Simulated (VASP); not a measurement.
# ZnO (P6_3mc) in VASP: further runs

Runs on ZnO. Level: PBE. Tasks: single point.

All numbers are computed with VASP 6.6.1; they aren't measurements. Logs are shortened: lines on timing, memory, paths and dates and some standing lists are left out, and cuts for length are marked.

### 1 The cell of the first run

It takes space group P6_3mc (No. 186, hexagonal). Conventional cell: a = 3.249 Å, b = 3.249 Å, c = 5.206 Å, α = 90.00°, β = 90.00°, γ = 120.00°. Within 2.6 Å of Zn (site symmetry 3m) lie 4 O at 1.97 to 1.98 Å. O (site symmetry 3m) has 4 Zn at 1.97 to 1.98 Å within 2.6 Å.

### 2 Single point, PBE

Input file INCAR:

```
  PREC = Accurate
  ENCUT = 600
  EDIFF = 1E-6
  ISMEAR = 0
  SIGMA = 0.01
  LREAL = F
  LASPH = T
  NELM = 120
  ALGO = Normal
  ISIF = 2
  LWAVE = F
  LCHARG = F
  GGA = PE
  NBANDS = 26
  GGA_COMPAT = F
```

Input file KPOINTS:

```
regular mesh
0
Gamma
  5 5 3
```

Input file POSCAR:

```
ZnO
1.0
    3.2493100000      0.0000000000      0.0000000000
   -1.6246550000      2.8139850048      0.0000000000
    0.0000000000      0.0000000000      5.2057100000
Zn O
2 2
Direct
    0.3333333333      0.6666666667      0.5000000000
    0.6666666667      0.3333333333      0.0000000000
    0.6666666667      0.3333333333      0.3790100000
    0.3333333333      0.6666666667      0.8790100000
```

Potentials or basis: VASP PAW PBE potentials, release 64 (Zn, O).

Run with:

```console
$ cat potpaw_PBE.64/Zn/POTCAR potpaw_PBE.64/O/POTCAR > POTCAR
$ mpirun -np 1 vasp_std > vasp.out
```

OUTCAR:

```text
PREC = Accurate
   ENCUT = 600
   EDIFF = 1E-6
   ISMEAR = 0
   LREAL = F
   LASPH = T
   NELM = 120
   ISIF = 2
   GGA = PE

 ion  position               nearest neighbor table
   1  0.333  0.667  0.500-   4 1.97   3 1.98   3 1.98   3 1.98
   2  0.667  0.333  0.000-   3 1.97   4 1.98   4 1.98   4 1.98
   3  0.667  0.333  0.379-   2 1.97   1 1.98   1 1.98   1 1.98
   4  0.333  0.667  0.879-   1 1.97   2 1.98   2 1.98   2 1.98

  LATTYP: Found a hexagonal cell.
 ALAT       =     3.2493100000
 C/A-ratio  =     1.6020970606

  Lattice vectors:

 A1 = (   3.2493100000,   0.0000000000,   0.0000000000)
 A2 = (  -1.6246550000,   2.8139850048,   0.0000000000)
 A3 = (   0.0000000000,   0.0000000000,   5.2057100000)

Analysis of symmetry for initial positions (statically):
=====================================================================
 Subroutine PRICEL returns:
 Original cell was already a primitive cell.

 Routine SETGRP: Setting up the symmetry group for a
 hexagonal supercell.

 Subroutine GETGRP returns: Found 12 space group operations
 (whereof  6 operations were pure point group operations)
 out of a pool of 24 trial point group operations.

The static configuration has the point symmetry C_3v.
 The point group associated with its full space group is C_6v.

Analysis of symmetry for dynamics (positions and initial velocities):
=====================================================================
 Subroutine PRICEL returns:
 Original cell was already a primitive cell.

 Routine SETGRP: Setting up the symmetry group for a
 hexagonal supercell.

 Subroutine GETGRP returns: Found 12 space group operations
 (whereof  6 operations were pure point group operations)
 out of a pool of 24 trial point group operations.

The dynamic configuration has the point symmetry C_3v.
 The point group associated with its full space group is C_6v.

 Subroutine INISYM returns: Found 12 space group operations
 (whereof  6 operations are pure point group operations),
 and found     1 'primitive' translations

----------------------------------------------------------------------------------------

                                     Primitive cell

  volume of cell :      47.5985

  direct lattice vectors                    reciprocal lattice vectors
     3.249310000  0.000000000  0.000000000     0.307757647  0.177683960  0.000000000
    -1.624655000  2.813985005  0.000000000     0.000000000  0.355367921  0.000000000
     0.000000000  0.000000000  5.205710000     0.000000000  0.000000000  0.192096755

  length of vectors
     3.249310000  3.249310000  5.205710000     0.355367921  0.355367921  0.192096755

  position of ions in fractional coordinates (direct lattice)
     0.333333333  0.666666667  0.500000000
     0.666666667  0.333333333  0.000000000
     0.666666667  0.333333333  0.379010000
     0.333333333  0.666666667  0.879010000

  ion indices of the primitive-cell ions
   primitive index   ion index
                 1           1
                 2           2
                 3           3
                 4           4

----------------------------------------------------------------------------------------

 KPOINTS: regular mesh

Automatic generation of k-mesh.
 Grid dimensions read from file:
 generate k-points for:    5    5    3

 Generating k-lattice:

  Cartesian coordinates                     Fractional coordinates (reciprocal lattice)
     0.061551529  0.035536792  0.000000000     0.200000000  0.000000000  0.000000000
     0.000000000  0.071073584  0.000000000     0.000000000  0.200000000  0.000000000
     0.000000000  0.000000000  0.064032252     0.000000000  0.000000000  0.333333333

  Length of vectors
     0.071073584  0.071073584  0.064032252

  Shift w.r.t. Gamma in fractional coordinates (k-lattice)
     0.000000000  0.000000000  0.000000000

 Subroutine IBZKPT returns following result:
 ===========================================

 Found     10 irreducible k-points:

 Following reciprocal coordinates:
            Coordinates               Weight
  0.000000  0.000000  0.000000      1.000000
  0.200000  0.000000  0.000000      6.000000
  0.400000 -0.000000  0.000000      6.000000
  0.200000  0.200000  0.000000      6.000000
  0.400000  0.200000  0.000000      6.000000
  0.000000  0.000000  0.333333      2.000000
  0.200000  0.000000  0.333333     12.000000
  0.400000 -0.000000  0.333333     12.000000
  0.200000  0.200000  0.333333     12.000000
  0.400000  0.200000  0.333333     12.000000
   k-points           NKPTS =     10   k-points in BZ     NKDIM =     10   number of bands    NBANDS=     26
   number of dos      NEDOS =    301   number of ions     NIONS =      4
   total plane-waves  NPLWV =  32928
   dimension x,y,z NGX =    28 NGY =   28 NGZ =   42
   dimension x,y,z NGXF=    56 NGYF=   56 NGZF=   84
   ions per type =               2   2
   NGX,Y,Z   is equivalent  to a cutoff of  14.33, 14.33, 13.41 a.u.
   NGXF,Y,Z  is equivalent  to a cutoff of  28.65, 28.65, 26.83 a.u.
 SYSTEM =  unknown system
   PREC   = accura    normal or accurate (medium, high low for compatibility)
   ISTART =      0    job   : 0-new  1-cont  2-samecut
   ICHARG =      2    charge: 1-file 2-atom 10-const
   ISPIN  =      1    spin polarized calculation?
   LNONCOLLINEAR =      F non collinear calculations
   LSORBIT =      F    spin-orbit coupling
   LASPH  =      T    aspherical Exc in radial PAW
   ENCUT  =  600.0 eV  44.10 Ry    6.64 a.u.   6.49  6.49 10.40*2*pi/ulx,y,z
   NELM   =    120;   NELMIN=  2; NELMDL= -5     # of ELM steps
   EDIFF  = 0.1E-05   stopping-criterion for ELM
   LREAL  =      F    real-space projection
   EDIFFG = 0.1E-04   stopping-criterion for IOM
   NSW    =      0    number of steps for IOM
   IBRION =     -1    ionic relax: 0-MD 1-quasi-New 2-CG
   NFREE  =      0    steps in history (QN), initial steepest desc. (CG)
   ISIF   =      2    stress and relaxation
   ISYM   =      2    0-nonsym 1-usesym 2-fastsym
   POTIM  = 0.5000    time-step for ionic-motion
   TEBEG  =    0.0;   TEEND  =   0.0 temperature during run
   PSTRESS=    0.0 pullay stress
   NELECT =      36.0000    total number of electrons
   NUPDOWN=      -1.0000    fix difference up-down
   EMIN   =  10.00;   EMAX   =-10.00  energy-range for DOS
   EFERMI =   0.00;   METHOD = LEGACY
   ISMEAR =     0;   SIGMA  =   0.01  broadening in eV -4-tet -1-fermi 0-gaus
   EFERMI_NEDOS =   21; number of points for ismear=-14 and -15
   IALGO  =     38    algorithm
   IMIX   =      4    mixing-type and parameters
     AMIX     =   0.40;   BMIX     =  1.00
     AMIX_MAG =   1.60;   BMIX_MAG =  1.00
  volume/ion in A,a.u.               =      11.90        80.30
  Fermi-wavevector in a.u.,A,eV,Ry     =   1.491574  2.818665 30.270132  2.224792
  Thomas-Fermi vector in A             =   2.604211
   LORBIT       =      0    0 simple, 1 ext, 2 COOP (PROOUT), +10 PAW based schemes
   GGA     = PE    functional components
   LHFCALC =     F    Hartree Fock is set to
   AEXX    =    0.0000 exact exchange contribution
   IVDW    =     0    specifies the selected vdW correction
   LEPSILON=     F    determine dielectric tensor
   LRPA    =     F    only Hartree local field effects (RPA)
 non-spin polarized calculation
 Gauss-broadening in eV      SIGMA  =   0.01
  energy-cutoff  :      600.00
  volume of cell :       47.60
 maximum number of plane-waves:      1605
 NGX is ok and might be reduce to    28

 number of electron      36.0000008 magnetization

 Free energy of the ion-electron system (eV)
  ---------------------------------------------------
  ext. energy  EPLUGINS =         0.00000000
  ---------------------------------------------------
  free energy    TOTEN  =       -17.81858143 eV

  energy without entropy =      -17.81858143  energy(sigma->0) =      -17.81858143

 E-fermi :   1.2721     XC(G=0): -10.9093

 val. band max:        1.2048574727   @ k =   0.0000   0.0000   0.0000
 cond. band min:       1.9927612827   @ k =   0.0000   0.0000   0.0000
 fundamental gap:      0.7879038100
 Fermi energy:         1.2720541600

 k-point     1 :       0.0000    0.0000    0.0000
  band No.  band energies     occupation
      1     -16.8834      2.00000
      2     -16.1517      2.00000
      3      -4.4848      2.00000
      4      -4.4848      2.00000
      5      -4.4458      2.00000
      6      -4.4236      2.00000
[... 18 lines left out ...]
     25      15.3288      0.00000
     26      15.3288      0.00000

 k-point     2 :       0.2000    0.0000    0.0000
  band No.  band energies     occupation
      1     -16.6794      2.00000
      2     -16.0686      2.00000
      3      -4.6832      2.00000
      4      -4.3829      2.00000
      5      -4.3760      2.00000
      6      -4.2813      2.00000
[... 18 lines left out ...]
     25      14.9912      0.00000
     26      15.4876      0.00000

 k-point     3 :       0.4000   -0.0000    0.0000
  band No.  band energies     occupation
      1     -16.2882      2.00000
      2     -15.9740      2.00000
      3      -4.7745      2.00000
      4      -4.4723      2.00000
      5      -4.2480      2.00000
      6      -3.9698      2.00000
[... 18 lines left out ...]
     25      14.4854      0.00000
     26      15.3425      0.00000

 k-point     4 :       0.2000    0.2000    0.0000
  band No.  band energies     occupation
      1     -16.3766      2.00000
      2     -15.9826      2.00000
      3      -4.6358      2.00000
      4      -4.5031      2.00000
      5      -4.2220      2.00000
      6      -4.1383      2.00000
[... 18 lines left out ...]
     25      13.2347      0.00000
     26      16.2118      0.00000

 k-point     5 :       0.4000    0.2000    0.0000
  band No.  band energies     occupation
      1     -16.1265      2.00000
      2     -15.9853      2.00000
      3      -4.5787      2.00000
      4      -4.2562      2.00000
      5      -4.1233      2.00000
      6      -4.0133      2.00000
[... 18 lines left out ...]
     25      13.9131      0.00000
     26      14.4979      0.00000

 k-point     6 :       0.0000    0.0000    0.3333
  band No.  band energies     occupation
      1     -16.7079      2.00000
      2     -16.3422      2.00000
      3      -4.6900      2.00000
      4      -4.6175      2.00000
      5      -4.4549      2.00000
      6      -4.4549      2.00000
[... 18 lines left out ...]
     25      14.7151      0.00000
     26      14.7151      0.00000

 k-point     7 :       0.2000    0.0000    0.3333
  band No.  band energies     occupation
      1     -16.5294      2.00000
      2     -16.2237      2.00000
      3      -4.7896      2.00000
      4      -4.7091      2.00000
      5      -4.3297      2.00000
      6      -4.3233      2.00000
[... 18 lines left out ...]
     25      14.4541      0.00000
     26      14.9339      0.00000

 k-point     8 :       0.4000   -0.0000    0.3333
  band No.  band energies     occupation
      1     -16.2043      2.00000
      2     -16.0467      2.00000
      3      -4.8949      2.00000
      4      -4.7826      2.00000
      5      -4.1502      2.00000
      6      -4.0343      2.00000
[... 18 lines left out ...]
     25      14.6582      0.00000
     26      15.0893      0.00000

 k-point     9 :       0.2000    0.2000    0.3333
  band No.  band energies     occupation
      1     -16.2744      2.00000
      2     -16.0769      2.00000
      3      -4.7812      2.00000
      4      -4.7001      2.00000
      5      -4.2325      2.00000
      6      -4.2180      2.00000
[... 18 lines left out ...]
     25      13.8663      0.00000
     26      15.9090      0.00000

 k-point    10 :       0.4000    0.2000    0.3333
  band No.  band energies     occupation
      1     -16.0835      2.00000
      2     -16.0126      2.00000
      3      -4.6686      2.00000
      4      -4.5698      2.00000
      5      -4.2623      2.00000
      6      -4.0371      2.00000
[... 18 lines left out ...]
     25      15.0546      0.00000
     26      15.7250      0.00000

------------------------ aborting loop because EDIFF is reached ----------------------------------------

  FORCE on cell =-STRESS in cart. coord.  units (eV):
  Direction    XX          YY          ZZ          XY          YZ          ZX
  --------------------------------------------------------------------------------------
  -------------------------------------------------------------------------------------
  Total        1.5597960      1.5597960      2.0607441      0.0000000      0.0000000      0.0000000
  in kB       52.5031653     52.5031653     69.3652157      0.0000000      0.0000000      0.0000000
  external PRESSURE =      58.1238488 kB  Pullay stress =       0.0000000 kB

 VOLUME and BASIS-vectors are now :
 -----------------------------------------------------------------------------
  energy-cutoff  :      600.00
  volume of cell :       47.60
      direct lattice vectors                 reciprocal lattice vectors
     3.249310000  0.000000000  0.000000000     0.307757647  0.177683960  0.000000000
    -1.624655000  2.813985005  0.000000000     0.000000000  0.355367921  0.000000000
     0.000000000  0.000000000  5.205710000     0.000000000  0.000000000  0.192096755

 POSITION                                       TOTAL-FORCE (eV/Angst)
 -----------------------------------------------------------------------------------
     -0.00000      1.87599      2.60285        -0.000000      0.000000     -0.073925
      1.62466      0.93800      0.00000         0.000000     -0.000000     -0.073925
      1.62466      0.93800      1.97302        -0.000000      0.000000      0.073925
     -0.00000      1.87599      4.57587         0.000000     -0.000000      0.073925
 -----------------------------------------------------------------------------------
    total drift:                                0.000000      0.000000     -0.001365

  FREE ENERGIE OF THE ION-ELECTRON SYSTEM (eV)
  ---------------------------------------------------
  free  energy   TOTEN  =       -17.8185814279 eV

  energy  without entropy=      -17.8185814279  energy(sigma->0) =      -17.81858143
```

Run time: 18 s. Hardware: 1 thread of Intel Xeon Platinum 8375C at 2.90GHz (Ice Lake), shared host; peak memory 0.17 GiB.

Results:

```
Free energy            : -17.8186 eV
Pressure               : 5.8 GPa
Largest force          : 0.074 eV/Å
Band gap on the k mesh : 0.79 eV
```

Forces in eV/Å, atoms in the order of the input:
```
Zn   0.000  0.000 -0.074
Zn   0.000  0.000 -0.074
O    0.000  0.000  0.074
O    0.000  0.000  0.074
```

Stress tensor (GPa, compression positive):
```
5.25 0.00 0.00
0.00 5.25 0.00
0.00 0.00 6.94
```

Caveat: the k points lie up to 0.45 Å⁻¹ apart; semilocal functionals underestimate gaps, and a narrow one can read as zero. Expect the measured gap to be larger: semilocal functionals such as PBE lack the derivative discontinuity.

### 3 Single point, PBE

Input file INCAR:

```
  ALGO = Normal
  EDIFF = 1E-6
  ENCUT = 600
  GGA = PE
  GGA_COMPAT = False
  ISIF = 2
  ISMEAR = 0
  LASPH = True
  LCHARG = False
  LREAL = False
  LWAVE = False
  NBANDS = 26
  NELM = 120
  PREC = Accurate
  SIGMA = 0.01
```

Input file KPOINTS:

```
k-points
0
Gamma
  6 6 4
```

POSCAR is that of step 2.

Potentials or basis: VASP PAW PBE potentials, release 64 (Zn, O).

Run with:

```console
$ cat potpaw_PBE.64/Zn/POTCAR potpaw_PBE.64/O/POTCAR > POTCAR
$ mpirun -np 1 vasp_std > vasp.out
```

Wall time 30 s (1 thread of Intel Xeon Platinum 8375C at 2.90GHz (Ice Lake), shared host); peak memory 0.18 GiB.

The run converged. Its results:

- Free energy: -17.8240 eV
- Pressure: 5.8 GPa
- Largest force: 0.074 eV/Å
- Band gap on the k mesh: 0.79 eV

Forces in eV/Å, atoms in the order of the input:
```
Zn   0.000  0.000 -0.074
Zn   0.000  0.000 -0.074
O    0.000  0.000  0.074
O    0.000  0.000  0.074
```

Stress tensor (GPa, compression positive):
```
5.23 0.00 0.00
0.00 5.23 0.00
0.00 0.00 6.97
```

Levels at points of the mesh, in eV from the valence-band top:
| k point | band 14 | band 15 | band 16 | band 17 | band 18 | band 19 | band 20 | band 21 | band 22 | band 23 |
| --- | --- | --- | --- | --- | --- | --- | --- | --- | --- | --- |
| (0.00, 0.00, 0.00) | -0.81 | -0.81 | -0.07 | 0.00 | 0.00 | 0.79 | 5.21 | 8.26 | 12.85 | 12.85 |
| (0.50, 0.00, 0.00) | -3.53 | -2.82 | -2.28 | -1.28 | -0.83 | 5.77 | 6.86 | 7.62 | 8.48 | 10.65 |
| (0.00, 0.00, 0.50) | -2.23 | -0.40 | -0.40 | -0.40 | -0.40 | 3.46 | 3.46 | 10.12 | 10.12 | 13.14 |
| (0.50, 0.00, 0.50) | -3.74 | -1.51 | -1.51 | -1.35 | -1.35 | 5.72 | 5.72 | 8.42 | 8.42 | 11.32 |

Caveat: the cell stands under pressure; semilocal functionals underestimate gaps, and a narrow one can read as zero. PBE gaps usually lie below the measured ones, often by a third to a half.

### 4 Single point, PBE

Input file INCAR:

```
SYSTEM = ZnO
PREC = Accurate
ENCUT = 600
EDIFF = 1E-6
ISMEAR = 0
SIGMA = 0.01
LREAL = .False.
LASPH = .True.
NELM = 120
ALGO = Normal
ISIF = 2
LWAVE = .False.
LCHARG = .False.
GGA = PE
NBANDS = 26
GGA_COMPAT = .False.
```

Input file KPOINTS:

```
regular mesh
0
Gamma
  8 8 5
  0 0 0
```

POSCAR is that of step 3.

Run with:

```console
$ cat potpaw_PBE.64/Zn/POTCAR potpaw_PBE.64/O/POTCAR > POTCAR
$ mpirun -np 1 vasp_std > vasp.out
```

Wall time 41 s (1 thread of Intel Xeon Platinum 8375C at 2.90GHz (Ice Lake), shared host); peak memory 0.19 GiB.

The run converged. Its results:

```yaml
Free_energy: -17.8260 eV
Pressure: 5.8 GPa
Largest_force: 0.074 eV/Å
Band_gap_on_the_k_mesh: 0.79 eV
```

Forces on the atoms (eV/Å):
```
Zn   0.000  0.000 -0.074
Zn   0.000  0.000 -0.074
O    0.000  0.000  0.074
O    0.000  0.000  0.074
```

Stress tensor (GPa, compression positive):
```
5.24 0.00 0.00
0.00 5.24 0.00
0.00 0.00 6.99
```

Levels at points of the mesh, in eV from the valence-band top:
| k point | band 15 | band 16 | band 17 | band 18 | band 19 | band 20 | band 21 | band 22 |
| --- | --- | --- | --- | --- | --- | --- | --- | --- |
| (0.00, 0.00, 0.00) | -0.81 | -0.07 | 0.00 | 0.00 | 0.79 | 5.21 | 8.26 | 12.85 |
| (0.50, 0.00, 0.00) | -2.82 | -2.28 | -1.28 | -0.83 | 5.77 | 6.86 | 7.62 | 8.48 |

Caveat: the cell stands under pressure; semilocal functionals underestimate gaps, and a narrow one can read as zero.

### 5 Single point, PBE

Input file INCAR:

```
PREC = Accurate
ENCUT = 600
EDIFF = 1E-6
ISMEAR = 0
SIGMA = 0.01
LREAL = False
LASPH = True
NELM = 120
ALGO = Normal
ISIF = 2
LWAVE = False
LCHARG = False
GGA = PE
NBANDS = 26
GGA_COMPAT = False
```

Input file KPOINTS:

```
regular mesh
0
Gamma
  10 10 6
```

POSCAR is that of step 4.

Run with:

```console
$ cat potpaw_PBE.64/Zn/POTCAR potpaw_PBE.64/O/POTCAR > POTCAR
$ mpirun -np 1 vasp_std > vasp.out
```

Run time: 85 s. Hardware: 1 thread of Intel Xeon Platinum 8375C at 2.90GHz (Ice Lake), shared host; peak memory 0.21 GiB.

Results (log left out):

```
Free energy            : -17.8263 eV
Pressure               : 5.8 GPa
Largest force          : 0.074 eV/Å
Band gap on the k mesh : 0.79 eV
```

Forces on the atoms (eV/Å):
```
Zn   0.000  0.000 -0.074
Zn   0.000  0.000 -0.074
O    0.000  0.000  0.074
O    0.000  0.000  0.074
```

Stress tensor (GPa, compression positive):
```
5.24 0.00 0.00
0.00 5.24 0.00
0.00 0.00 7.00
```

Levels at points of the mesh, in eV from the valence-band top:
```
           k point  band 16  band 17  band 18  band 19  band 20  band 21
(0.00, 0.00, 0.00)    -0.07     0.00     0.00     0.79     5.21     8.26
(0.50, 0.00, 0.00)    -2.28    -1.28    -0.83     5.77     6.86     7.62
(0.00, 0.00, 0.50)    -0.40    -0.40    -0.40     3.46     3.46    10.12
(0.50, 0.00, 0.50)    -1.51    -1.35    -1.35     5.72     5.72     8.42
```

Caveat: the cell stands under pressure; semilocal functionals underestimate gaps, and a narrow one can read as zero.

### 6 Overview

```csv
k mesh,gap on the mesh (eV),pressure (GPa),largest force (eV/Å)
5 × 5 × 3,0.79,5.8,0.07
6 × 6 × 4,0.79,5.8,0.07
8 × 8 × 5,0.79,5.8,0.07
10 × 10 × 6,0.79,5.8,0.07
```

Alike in all rows: task single point; level PBE; potentials or basis VASP PAW PBE potentials, release 64 (Zn, O); no spin polarisation; cell as given; cutoff (eV) 600; smearing gaussian 0.01 eV.

Caveats: some runs use coarse meshes; semilocal functionals underestimate gaps, and a narrow one can read as zero; the cell stands under pressure (at least some runs).

Absolute energies hang on the potentials; compare differences alone.
